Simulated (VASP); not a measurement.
Si3Ge: single point with PBE

The system is Si3Ge.

```
Si Ge
1.0
    -2.57237    2.57237    2.57383
     2.57237   -2.57237    2.57383
     2.57237    2.57237   -2.57383
Si Ge
3 1
Direct
  0.99987 0.49987 0.50000
  0.50013 0.00013 0.50000
  0.50000 0.50000 0.00000
  0.00000 0.00000 0.00000
```

The cell was generated, and may not be a known phase.

- Program: VASP 6.6.1
- Task: single point
- Functional: PBE
- Potentials or basis: VASP PAW PBE potentials, release 64 (Si, Ge_d)
- Cutoff: 500 eV
- k mesh: 6 × 6 × 6
- Occupations: gaussian, width 0.2 eV
- Spin: no spin polarisation
- Dipole correction: no
- Further INCAR settings: ALGO = Normal; EDIFF = 1e-06; NBANDS = 21

```yaml
Pressure: -0.1 GPa
Largest_force: 0.004 eV/Å
Band_gap_on_the_k_mesh: zero (bands 13 and 14 overlap by 3.26 eV)
```

Forces on the atoms (eV/Å):
```
Si   0.000  0.000  0.004
Si   0.000  0.000 -0.004
Si   0.000  0.000  0.000
Ge   0.000  0.000  0.000
```

Levels at points of the mesh, in eV from the Fermi level:
```tsv
k point	band 11	band 12	band 13	band 14	band 15	band 16
(0.00, 0.00, 0.00)	-2.80	-2.80	-2.79	-2.79	-2.78	1.97
(0.50, 0.00, 0.00)	-3.80	-0.20	-0.06	1.26	1.37	3.03
(0.50, 0.50, 0.00)	-3.80	-0.19	-0.05	1.27	1.37	3.02
(0.50, 0.50, 0.50)	-6.29	0.48	0.48	0.49	2.47	5.58
```

It took 16 s on 1 thread of Intel(R) Xeon(R) Processor (Emerald Rapids) (shared host), peak memory 0.19 GiB.
